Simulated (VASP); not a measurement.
# TiCo (R-3m) in VASP: a series of runs, part 2 of 2

VASP 6.6.1. The steps go on from the part before.

### Step 3. Single point, r2SCAN

This run uses another cell than the first one, of 13.60 Å³/atom.

POSCAR reads:

```
TiCo
1.0
   -1.5616396401     -1.5616396401     -3.5762512541
   -1.5616396401     -3.5762512541     -1.5616396401
   -3.5762512541     -1.5616396401     -1.5616396401
Co Ti
1 1
Direct
    0.0000000000      0.0000000000      0.0000000000
    0.5000000000      0.5000000000      0.5000000000
```

INCAR.step1 reads:

```
SYSTEM = TiCo
PREC = Accurate ; ENCUT = 520
ISMEAR = 0 ; SIGMA = 0.1
LREAL = .False. ; LASPH = .True.
NELM = 100 ; NBANDS = 18
GGA = PE ; ALGO = Normal
EDIFF = 1E-4 ; LWAVE = .True.
LCHARG = .False.
```

INCAR.step2 reads:

```
SYSTEM = TiCo
PREC = Accurate ; ENCUT = 520
EDIFF = 1E-6 ; ISMEAR = 0
SIGMA = 0.1 ; LREAL = .False.
LASPH = .True. ; NELM = 100
ALGO = Normal ; ISIF = 2
LWAVE = .False. ; LCHARG = .False.
METAGGA = R2SCAN ; LMIXTAU = .True.
NBANDS = 18 ; ISTART = 1
```

KPOINTS reads:

```
Automatic mesh
0
Gamma
  18 18 18
  0 0 0
```

Potentials or basis: VASP PAW PBE potentials, release 64 (Co, Ti_sv).

Command:

```console
cat potpaw_PBE.64/Co/POTCAR potpaw_PBE.64/Ti_sv/POTCAR > POTCAR
cp INCAR.step1 INCAR
mpirun -np 1 vasp_std > vasp.out
cp INCAR.step2 INCAR
mpirun -np 1 vasp_std > vasp.out
```

OUTCAR:

```text
SYSTEM = TiCo
   PREC = Accurate
   ENCUT = 520
   EDIFF = 1E-6
   ISMEAR = 0
   LREAL = .False.
   LASPH = .True.
   NELM = 100
   ISIF = 2
   METAGGA = R2SCAN
   ISTART = 1

 ion  position               nearest neighbor table
   1  0.000  0.000  0.000-   2 2.54   2 2.54   2 2.54   2 2.54   2 2.54   2 2.54
   2  0.500  0.500  0.500-   1 2.54   1 2.54   1 2.54   1 2.54   1 2.54   1 2.54

  LATTYP: Found a trigonal (rhomboedric) cell.
 ALAT       =     4.2032142181
 COS(alpha) =     0.7702689923

  Lattice vectors:

 A1 = (  -1.5616396401,  -1.5616396401,  -3.5762512541)
[... 191 lines left out ...]
      6       5.6767      2.00000
[... 481 lines left out ...]
      5       3.4426      2.00000
      6       6.6274      2.00000
[... 10 lines left out ...]
     17      20.0057      0.00000
     18      21.4352      0.00000

 [... further k-points ...]
[... 5 lines left out ...]
  --------------------------------------------------------------------------------------
  -------------------------------------------------------------------------------------
  Total       -0.6905900     -0.6905900     -0.6905900     -0.3923980     -0.3923980     -0.3923980
  in kB      -40.6915098    -40.6915098    -40.6915098    -23.1211974    -23.1211974    -23.1211974
  external PRESSURE =     -40.6915098 kB  Pullay stress =       0.0000000 kB

 VOLUME and BASIS-vectors are now :
 -----------------------------------------------------------------------------
  energy-cutoff  :      520.00
  volume of cell :       27.19
      direct lattice vectors                 reciprocal lattice vectors
    -1.561639640 -1.561639640 -3.576251254     0.115703133  0.115703133 -0.380670457
    -1.561639640 -3.576251254 -1.561639640     0.115703133 -0.380670457  0.115703133
    -3.576251254 -1.561639640 -1.561639640    -0.380670457  0.115703133  0.115703133

 POSITION                                       TOTAL-FORCE (eV/Angst)
 -----------------------------------------------------------------------------------
      0.00000      0.00000      0.00000         0.000000      0.000000     -0.000000
     -3.34977     -3.34977     -3.34977        -0.000000     -0.000000      0.000000
 -----------------------------------------------------------------------------------
    total drift:                                0.000000     -0.000000      0.000000

  FREE ENERGIE OF THE ION-ELECTRON SYSTEM (eV)
  ---------------------------------------------------
  free  energy   TOTEN  =       -26.0618580933 eV

  energy  without entropy=      -26.0515877985  energy(sigma->0) =      -26.05672295
```

OUTCAR.step1:

```text
SYSTEM = TiCo
   PREC = Accurate
   ENCUT = 520
   ISMEAR = 0
   LREAL = .False.
   LASPH = .True.
[... 726 lines left out ...]
      0.00000      0.00000      0.00000        -0.000000     -0.000000      0.000000
     -3.34977     -3.34977     -3.34977         0.000000      0.000000     -0.000000
 -----------------------------------------------------------------------------------
    total drift:                                0.000000     -0.000000      0.000000

  FREE ENERGIE OF THE ION-ELECTRON SYSTEM (eV)
  ---------------------------------------------------
  free  energy   TOTEN  =       -15.0361539323 eV

  energy  without entropy=      -15.0244194096  energy(sigma->0) =      -15.03028667
```

Run time: 26 min. Hardware: 1 thread of Intel Xeon Platinum 8259CL at 2.50GHz (Skylake/Cascade Lake), shared host; peak memory 0.43 GiB.

Results:

```yaml
Free_energy: -26.0619 eV
Pressure: -4.1 GPa
Band_gap_on_the_k_mesh: zero (an odd number of electrons rules out a gap without spin polarisation)
```

Caveat: the cell stands under tension; the PAW data sets were made with another functional, which shifts forces and pressure a little; the run has no spin polarisation. Spin polarisation is off, so any magnetic state and its effect on volume and gap are missing.

### Step 4. Single point, r2SCAN

This run uses another cell than the first one, of 14.14 Å³/atom.

POSCAR reads:

```
TiCo
1.0
   -1.5821898867     -1.5821898867     -3.6233125885
   -1.5821898867     -3.6233125885     -1.5821898867
   -3.6233125885     -1.5821898867     -1.5821898867
Co Ti
1 1
Direct
    0.0000000000      0.0000000000      0.0000000000
    0.5000000000      0.5000000000      0.5000000000
```

INCAR.step1 reads:

```
PREC = Accurate
ENCUT = 520
ISMEAR = 0
SIGMA = 0.1
LREAL = F
LASPH = T
NELM = 80
NBANDS = 18
GGA = PE
ALGO = Normal
EDIFF = 1E-4
LWAVE = T
LCHARG = F
```

INCAR.step2 reads:

```
PREC = Accurate
ENCUT = 520
EDIFF = 1E-6
ISMEAR = 0
SIGMA = 0.1
LREAL = F
LASPH = T
NELM = 80
ALGO = Normal
ISIF = 2
LWAVE = F
LCHARG = F
METAGGA = R2SCAN
LMIXTAU = T
NBANDS = 18
ISTART = 1
```

KPOINTS reads:

```
Automatic mesh
0
Gamma
  18 18 18
```

Potentials or basis: VASP PAW PBE potentials, release 64 (Co, Ti_sv).

Command:

```console
cat potpaw_PBE.64/Co/POTCAR potpaw_PBE.64/Ti_sv/POTCAR > POTCAR
cp INCAR.step1 INCAR
mpirun -np 1 vasp_std > vasp.out
cp INCAR.step2 INCAR
mpirun -np 1 vasp_std > vasp.out
```

OUTCAR:

```text
PREC = Accurate
   ENCUT = 520
   EDIFF = 1E-6
   ISMEAR = 0
   LREAL = F
   LASPH = T
   NELM = 80
   ISIF = 2
   METAGGA = R2SCAN
   ISTART = 1

 ion  position               nearest neighbor table
   1  0.000  0.000  0.000-   2 2.57   2 2.57   2 2.57   2 2.57   2 2.57   2 2.57
   2  0.500  0.500  0.500-   1 2.57   1 2.57   1 2.57   1 2.57   1 2.57   1 2.57

  LATTYP: Found a trigonal (rhomboedric) cell.
 ALAT       =     4.2585260113
 COS(alpha) =     0.7702689923

[... 190 lines left out ...]
      2     -25.6593      2.00000
      3     -25.2794      2.00000
      4     -25.2794      2.00000
      5       1.2939      2.00000
      6       5.3693      2.00000
[... 481 lines left out ...]
      5       3.0613      2.00000
      6       6.2766      2.00000
[... 10 lines left out ...]
     17      19.1386      0.00000
     18      20.5358      0.00000

 [... further k-points ...]
[... 5 lines left out ...]
  --------------------------------------------------------------------------------------
  -------------------------------------------------------------------------------------
  Total       -1.7050072     -1.7050072     -1.7050072     -0.4323863     -0.4323863     -0.4323863
  in kB      -96.5998416    -96.5998416    -96.5998416    -24.4975184    -24.4975184    -24.4975184
  external PRESSURE =     -96.5998416 kB  Pullay stress =       0.0000000 kB

 VOLUME and BASIS-vectors are now :
 -----------------------------------------------------------------------------
  energy-cutoff  :      520.00
  volume of cell :       28.28
      direct lattice vectors                 reciprocal lattice vectors
    -1.582189887 -1.582189887 -3.623312589     0.114200325  0.114200325 -0.375726125
    -1.582189887 -3.623312589 -1.582189887     0.114200325 -0.375726125  0.114200325
    -3.623312589 -1.582189887 -1.582189887    -0.375726125  0.114200325  0.114200325

 POSITION                                       TOTAL-FORCE (eV/Angst)
 -----------------------------------------------------------------------------------
      0.00000      0.00000      0.00000         0.000000     -0.000000      0.000000
     -3.39385     -3.39385     -3.39385        -0.000000      0.000000     -0.000000
 -----------------------------------------------------------------------------------
    total drift:                                0.000000     -0.000000      0.000000

  FREE ENERGIE OF THE ION-ELECTRON SYSTEM (eV)
  ---------------------------------------------------
  free  energy   TOTEN  =       -26.0148868901 eV

  energy  without entropy=      -26.0041827373  energy(sigma->0) =      -26.00953481
```

OSZICAR.step1:

```text
N       E                     dE             d eps       ncg     rms          rms(c)
DAV:   1     0.170118227434E+03    0.17012E+03   -0.10096E+04 21152   0.142E+03
DAV:   2    -0.205465990460E+01   -0.17217E+03   -0.16652E+03 21316   0.347E+02
DAV:   3    -0.164720243231E+02   -0.14417E+02   -0.14155E+02 32330   0.953E+01
DAV:   4    -0.170772178848E+02   -0.60519E+00   -0.59991E+00 25684   0.168E+01
DAV:   5    -0.170993303846E+02   -0.22112E-01   -0.22108E-01 26292   0.323E+00    0.133E+01
DAV:   6    -0.183283589415E+02   -0.12290E+01   -0.28600E+01 22168   0.619E+01    0.167E+01
DAV:   7    -0.156383852231E+02    0.26900E+01   -0.20669E+01 26518   0.450E+01    0.111E+01
DAV:   8    -0.150444614834E+02    0.59392E+00   -0.41872E+00 29948   0.181E+01    0.231E+00
DAV:   9    -0.150117564749E+02    0.32705E-01   -0.25350E-01 31852   0.488E+00    0.174E+00
DAV:  10    -0.150100855149E+02    0.16710E-02   -0.77245E-02 26008   0.291E+00    0.371E-01
DAV:  11    -0.150085338156E+02    0.15517E-02   -0.57596E-03 22636   0.908E-01    0.128E-01
DAV:  12    -0.150085282831E+02    0.55325E-05   -0.46844E-04 23670   0.206E-01
   1 F= -.15008528E+02 E0= -.15002408E+02  d E =-.122411E-01
```

Run time: 26 min. Hardware: 1 thread of Intel Xeon Platinum 8259CL at 2.50GHz (Skylake/Cascade Lake), shared host; peak memory 0.45 GiB.

Results:

| Item | Value |
| --- | --- |
| Free energy | -26.0149 eV |
| Pressure | -9.7 GPa |
| Band gap on the k mesh | zero (an odd number of electrons rules out a gap without spin polarisation) |

Caveat: the cell stands under tension; the PAW data sets were made with another functional, which shifts forces and pressure a little; the run has no spin polarisation.

### Step 5. Summary

```tsv
spin	cell	k mesh	gap on the mesh (eV)	pressure (GPa)
collinear, ferromagnetic start	a = 4.727 Å, angles 33.6°, 2 atoms	6 × 6 × 6	none	-6.2
off	a = 4.203 Å, angles 39.6°, 2 atoms	18 × 18 × 18	none	-4.1
off	a = 4.259 Å, angles 39.6°, 2 atoms	18 × 18 × 18	none	-9.7
```

Alike in all rows: task single point; level r2SCAN; potentials or basis VASP PAW PBE potentials, release 64 (Co, Ti_sv); cutoff (eV) 520; smearing gaussian 0.1 eV.

Caveats: some runs use coarse meshes; the PAW data sets were made with another functional, which shifts forces and pressure a little; the cell stands under tension (at least some runs).

Absolute energies hang on the potentials; compare differences alone.
